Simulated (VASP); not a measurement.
# Co (Pm-3n) in VASP: single point with PBEsol

Aim: the single point of Co with PBEsol.

Everything below comes from runs of VASP 6.6.1. Logs are shortened: lines on timing, memory, paths and dates and some standing lists are left out, and cuts for length are marked.

## 1. The cell of the first run

It takes space group Pm-3n (No. 223, cubic). The conventional cell has a = 4.335 Å, b = 4.335 Å, c = 4.335 Å, α = 90.00°, β = 90.00°, γ = 90.00°. Within 3.2 Å of Co (site symmetry m-3) lie 12 Co at 2.42 Å. Within 2.9 Å of Co (site symmetry -4m2) lie 14 Co at 2.17 to 2.65 Å.

## 2. Single point, PBEsol

The input, INCAR:

```
SYSTEM = Co
ALGO     = Normal         ! electronic algorithm
EDIFF    = 1E-6           ! SCF threshold, eV
ENCUT    = 690            ! plane-wave cutoff, eV
GGA      = PS             ! functional
GGA_COMPAT= .FALSE.      
ISIF     = 2              ! what is computed and relaxed
ISMEAR   = -1             ! smearing method
LASPH    = .TRUE.         ! aspherical terms in the spheres
LCHARG   = .FALSE.        ! write CHGCAR
LREAL    = .FALSE.        ! projectors in reciprocal space
LWAVE    = .FALSE.        ! write WAVECAR
NBANDS   = 78             ! bands
NELM     = 120            ! most SCF steps
PREC     = Accurate       ! precision mode
SIGMA    = 0.1            ! smearing width, eV
```

The input, KPOINTS:

```
k-points
0
G
  6 6 6
  0 0 0
```

The input, POSCAR:

```
Co
1.0
    4.3348770508      0.0000000000      0.0000000000
    0.0000000000      4.3348770508      0.0000000000
    0.0000000000      0.0000000000      4.3348770508
Co
8
Direct
    0.0000000000      0.0000000000      1.0000000000
    0.5000000000      0.5000000000      0.5000000000
    0.2500000000      1.0000000000      0.5000000000
    0.7500000000      1.0000000000      0.5000000000
    0.5000000000      0.2500000000      1.0000000000
    0.5000000000      0.7500000000      1.0000000000
    1.0000000000      0.5000000000      0.2500000000
    1.0000000000      0.5000000000      0.7500000000
```

Potentials or basis: VASP PAW PBE potentials, release 64 (Co_sv).

Run with:

```bash
> cat potpaw_PBE.64/Co_sv/POTCAR > POTCAR
> mpirun -np 1 vasp_std > vasp.out
```

OUTCAR:

```text
SYSTEM = Co
   EDIFF = 1E-6
   ENCUT = 690
   GGA = PS
   ISIF = 2
   ISMEAR = -1
   LASPH = .TRUE.
   LREAL = .FALSE.
   NELM = 120
   PREC = Accurate

 ion  position               nearest neighbor table
   1  0.000  0.000  0.000-   3 2.42   4 2.42   5 2.42   6 2.42   7 2.42   8 2.42   3 2.42   4 2.42
                             7 2.42   8 2.42   5 2.42   6 2.42
   2  0.500  0.500  0.500-   3 2.42   4 2.42   5 2.42   6 2.42   7 2.42   8 2.42   5 2.42   6 2.42
                             3 2.42   4 2.42   7 2.42   8 2.42
   3  0.250  0.000  0.500-   4 2.17   4 2.17   1 2.42   1 2.42   2 2.42   2 2.42
   4  0.750  0.000  0.500-   3 2.17   3 2.17   1 2.42   1 2.42   2 2.42   2 2.42
   5  0.500  0.250  0.000-   6 2.17   6 2.17   1 2.42   2 2.42   2 2.42   1 2.42
   6  0.500  0.750  0.000-   5 2.17   5 2.17   1 2.42   2 2.42   2 2.42   1 2.42
   7  0.000  0.500  0.250-   8 2.17   8 2.17   1 2.42   2 2.42   1 2.42   2 2.42
   8  0.000  0.500  0.750-   7 2.17   7 2.17   1 2.42   2 2.42   1 2.42   2 2.42

  LATTYP: Found a simple cubic cell.
 ALAT       =     4.3348770508

  Lattice vectors:

 A1 = (   4.3348770508,   0.0000000000,   0.0000000000)
 A2 = (   0.0000000000,   4.3348770508,   0.0000000000)
 A3 = (   0.0000000000,   0.0000000000,   4.3348770508)

Analysis of symmetry for initial positions (statically):
=====================================================================
 Subroutine PRICEL returns:
 Original cell was already a primitive cell.

 Routine SETGRP: Setting up the symmetry group for a
 simple cubic supercell.

 Subroutine GETGRP returns: Found 48 space group operations
 (whereof 24 operations were pure point group operations)
 out of a pool of 48 trial point group operations.

The static configuration has the point symmetry T_h .
 The point group associated with its full space group is O_h .

Analysis of symmetry for dynamics (positions and initial velocities):
=====================================================================
 Subroutine PRICEL returns:
 Original cell was already a primitive cell.

 Routine SETGRP: Setting up the symmetry group for a
 simple cubic supercell.

 Subroutine GETGRP returns: Found 48 space group operations
 (whereof 24 operations were pure point group operations)
 out of a pool of 48 trial point group operations.

The dynamic configuration has the point symmetry T_h .
 The point group associated with its full space group is O_h .

 Subroutine INISYM returns: Found 48 space group operations
 (whereof 24 operations are pure point group operations),
 and found     1 'primitive' translations

----------------------------------------------------------------------------------------

                                     Primitive cell

  volume of cell :      81.4574

  direct lattice vectors                    reciprocal lattice vectors
     4.334877051  0.000000000  0.000000000     0.230687050  0.000000000  0.000000000
     0.000000000  4.334877051  0.000000000     0.000000000  0.230687050  0.000000000
     0.000000000  0.000000000  4.334877051     0.000000000  0.000000000  0.230687050

  length of vectors
     4.334877051  4.334877051  4.334877051     0.230687050  0.230687050  0.230687050

  position of ions in fractional coordinates (direct lattice)
     0.000000000  0.000000000  0.000000000
     0.500000000  0.500000000  0.500000000
     0.250000000  0.000000000  0.500000000
     0.750000000  0.000000000  0.500000000
     0.500000000  0.250000000  0.000000000
     0.500000000  0.750000000  0.000000000
     0.000000000  0.500000000  0.250000000
     0.000000000  0.500000000  0.750000000

  ion indices of the primitive-cell ions
   primitive index   ion index
                 1           1
                 2           2
                 3           3
                 4           4
                 5           5
                 6           6
                 7           7
                 8           8

----------------------------------------------------------------------------------------

 KPOINTS: k-points

Automatic generation of k-mesh.
 Grid dimensions read from file:
 generate k-points for:    6    6    6

 Generating k-lattice:

  Cartesian coordinates                     Fractional coordinates (reciprocal lattice)
     0.038447842  0.000000000  0.000000000     0.166666667  0.000000000  0.000000000
     0.000000000  0.038447842  0.000000000     0.000000000  0.166666667  0.000000000
     0.000000000  0.000000000  0.038447842     0.000000000  0.000000000  0.166666667

  Length of vectors
     0.038447842  0.038447842  0.038447842

  Shift w.r.t. Gamma in fractional coordinates (k-lattice)
     0.000000000  0.000000000  0.000000000

 Subroutine IBZKPT returns following result:
 ===========================================

 Found     20 irreducible k-points:

 Following reciprocal coordinates:
            Coordinates               Weight
  0.000000  0.000000  0.000000      1.000000
  0.166667  0.000000  0.000000      6.000000
  0.333333  0.000000  0.000000      6.000000
  0.500000  0.000000  0.000000      3.000000
  0.166667  0.166667  0.000000     12.000000
  0.333333  0.166667  0.000000     24.000000
[... 12 lines left out ...]
  0.500000  0.500000  0.333333      6.000000
  0.500000  0.500000  0.500000      1.000000
   k-points           NKPTS =     20   k-points in BZ     NKDIM =     20   number of bands    NBANDS=     78
   number of dos      NEDOS =    301   number of ions     NIONS =      8
   total plane-waves  NPLWV =  64000
   dimension x,y,z NGX =    40 NGY =   40 NGZ =   40
   dimension x,y,z NGXF=    80 NGYF=   80 NGZF=   80
   ions per type =               8
   NGX,Y,Z   is equivalent  to a cutoff of  15.34, 15.34, 15.34 a.u.
   NGXF,Y,Z  is equivalent  to a cutoff of  30.68, 30.68, 30.68 a.u.
 SYSTEM =  Co
   PREC   = accura    normal or accurate (medium, high low for compatibility)
   ISTART =      0    job   : 0-new  1-cont  2-samecut
   ICHARG =      2    charge: 1-file 2-atom 10-const
   ISPIN  =      1    spin polarized calculation?
   LNONCOLLINEAR =      F non collinear calculations
   LSORBIT =      F    spin-orbit coupling
   LASPH  =      T    aspherical Exc in radial PAW
   ENCUT  =  690.0 eV  50.71 Ry    7.12 a.u.   9.28  9.28  9.28*2*pi/ulx,y,z
   NELM   =    120;   NELMIN=  2; NELMDL= -5     # of ELM steps
   EDIFF  = 0.1E-05   stopping-criterion for ELM
   LREAL  =      F    real-space projection
   EDIFFG = 0.1E-04   stopping-criterion for IOM
   NSW    =      0    number of steps for IOM
   IBRION =     -1    ionic relax: 0-MD 1-quasi-New 2-CG
   NFREE  =      0    steps in history (QN), initial steepest desc. (CG)
   ISIF   =      2    stress and relaxation
   ISYM   =      2    0-nonsym 1-usesym 2-fastsym
   POTIM  = 0.5000    time-step for ionic-motion
   TEBEG  =    0.0;   TEEND  =   0.0 temperature during run
   PSTRESS=    0.0 pullay stress
   NELECT =     136.0000    total number of electrons
   NUPDOWN=      -1.0000    fix difference up-down
   EMIN   =  10.00;   EMAX   =-10.00  energy-range for DOS
   EFERMI =   0.00;   METHOD = LEGACY
   ISMEAR =    -1;   SIGMA  =   0.10  broadening in eV -4-tet -1-fermi 0-gaus
   EFERMI_NEDOS =   21; number of points for ismear=-14 and -15
   IALGO  =     38    algorithm
   IMIX   =      4    mixing-type and parameters
     AMIX     =   0.40;   BMIX     =  1.00
     AMIX_MAG =   1.60;   BMIX_MAG =  1.00
  volume/ion in A,a.u.               =      10.18        68.71
  Fermi-wavevector in a.u.,A,eV,Ry     =   1.942127  3.670088 51.319247  3.771858
  Thomas-Fermi vector in A             =   2.971616
   LORBIT       =      0    0 simple, 1 ext, 2 COOP (PROOUT), +10 PAW based schemes
   GGA     = PS    functional components
   LHFCALC =     F    Hartree Fock is set to
   AEXX    =    0.0000 exact exchange contribution
   IVDW    =     0    specifies the selected vdW correction
   LEPSILON=     F    determine dielectric tensor
   LRPA    =     F    only Hartree local field effects (RPA)
 non-spin polarized calculation
  energy-cutoff  :      690.00
  volume of cell :       81.46
 maximum number of plane-waves:      3407
 NGX is ok and might be reduce to    40

 number of electron     135.9999947 magnetization

 Free energy of the ion-electron system (eV)
  ---------------------------------------------------
  ext. energy  EPLUGINS =         0.00000000
  ---------------------------------------------------
  free energy    TOTEN  =       -59.96376454 eV

  energy without entropy =      -59.20046580  energy(sigma->0) =      -59.58211517

 E-fermi :  12.8421     XC(G=0): -14.5032

 val. band max:       12.8345778900   @ k =   0.3333   0.3333   0.3333
 cond. band min:      12.8423819971   @ k =   0.1667   0.1667   0.1667
 fundamental gap:      0.0078041071
 Fermi energy:        12.8421202860

 k-point     1 :       0.0000    0.0000    0.0000
  band No.  band energies     occupation
      1     -82.0249      2.00000
      2     -81.9664      2.00000
      3     -81.9664      2.00000
      4     -81.9653      2.00000
      5     -81.9306      2.00000
      6     -81.8735      2.00000
[... 70 lines left out ...]
     77      16.5514      0.00000
     78      16.5814      0.00000

 k-point     2 :       0.1667    0.0000    0.0000
  band No.  band energies     occupation
      1     -82.0204      2.00000
      2     -81.9696      2.00000
      3     -81.9639      2.00000
      4     -81.9621      2.00000
      5     -81.9317      2.00000
      6     -81.8797      2.00000
[... 70 lines left out ...]
     77      16.4026      0.00000
     78      16.6877      0.00000
[... 1375 lines left out ...]
     77      14.4290      0.00000
     78      15.0513      0.00000

 k-point    20 :       0.5000    0.5000    0.5000
  band No.  band energies     occupation
      1     -81.9654      2.00000
      2     -81.9654      2.00000
      3     -81.9241      2.00000
      4     -81.9241      2.00000
      5     -81.9241      2.00000
      6     -81.9241      2.00000
[... 70 lines left out ...]
     77      13.9414      0.00003
     78      14.0194      0.00002

------------------------ aborting loop because EDIFF is reached ----------------------------------------

  FORCE on cell =-STRESS in cart. coord.  units (eV):
  Direction    XX          YY          ZZ          XY          YZ          ZX
  --------------------------------------------------------------------------------------
  -------------------------------------------------------------------------------------
  Total       -0.6806092     -0.6806092     -0.6806092      0.0000000     -0.0000000      0.0000000
  in kB      -13.3868387    -13.3868387    -13.3868387      0.0000000     -0.0000000      0.0000000
  external PRESSURE =     -13.3868387 kB  Pullay stress =       0.0000000 kB

 VOLUME and BASIS-vectors are now :
 -----------------------------------------------------------------------------
  energy-cutoff  :      690.00
  volume of cell :       81.46
      direct lattice vectors                 reciprocal lattice vectors
     4.334877051  0.000000000  0.000000000     0.230687050  0.000000000  0.000000000
     0.000000000  4.334877051  0.000000000     0.000000000  0.230687050  0.000000000
     0.000000000  0.000000000  4.334877051     0.000000000  0.000000000  0.230687050

 POSITION                                       TOTAL-FORCE (eV/Angst)
 -----------------------------------------------------------------------------------
      0.00000      0.00000      0.00000         0.000000      0.000000      0.000000
      2.16744      2.16744      2.16744         0.000000      0.000000      0.000000
      1.08372      0.00000      2.16744        -0.000000      0.000000      0.000000
      3.25116      0.00000      2.16744         0.000000     -0.000000     -0.000000
      2.16744      1.08372      0.00000         0.000000      0.000000     -0.000000
      2.16744      3.25116      0.00000        -0.000000     -0.000000      0.000000
      0.00000      2.16744      1.08372        -0.000000     -0.000000      0.000000
      0.00000      2.16744      3.25116         0.000000     -0.000000      0.000000
 -----------------------------------------------------------------------------------
    total drift:                               -0.000000     -0.000000     -0.000000

  FREE ENERGIE OF THE ION-ELECTRON SYSTEM (eV)
  ---------------------------------------------------
  free  energy   TOTEN  =       -59.9637645411 eV

  energy  without entropy=      -59.2004658002  energy(sigma->0) =      -59.58211517
```

Wall time 2.2 min (1 thread of Intel Xeon 6975P-C (Granite Rapids), shared host); peak memory 0.31 GiB.

Results:

- Free energy: -59.9638 eV
- Pressure: -1.3 GPa
- Band gap on the k mesh: zero (bands 68 and 69 overlap by 0.24 eV)

Levels at points of the mesh, in eV from the Fermi level:
```
           k point  band 63  band 64  band 65  band 66  band 67  band 68  band 69  band 70  band 71  band 72
(0.00, 0.00, 0.00)    -0.67    -0.56    -0.56    -0.12    -0.12     0.13     0.13     0.13     0.40     0.40
(0.50, 0.00, 0.00)    -0.44    -0.44    -0.13    -0.13    -0.13    -0.13    -0.05    -0.05     0.38     0.38
(0.50, 0.50, 0.00)    -0.45    -0.42    -0.42    -0.28    -0.09    -0.09     0.01     0.20     0.20     0.21
(0.50, 0.50, 0.50)    -0.01    -0.01    -0.01    -0.01    -0.01    -0.01     0.04     0.04     0.04     0.04
```

Caveat: the PAW data sets were made with another functional, which shifts forces and pressure a little; the run has no spin polarisation.
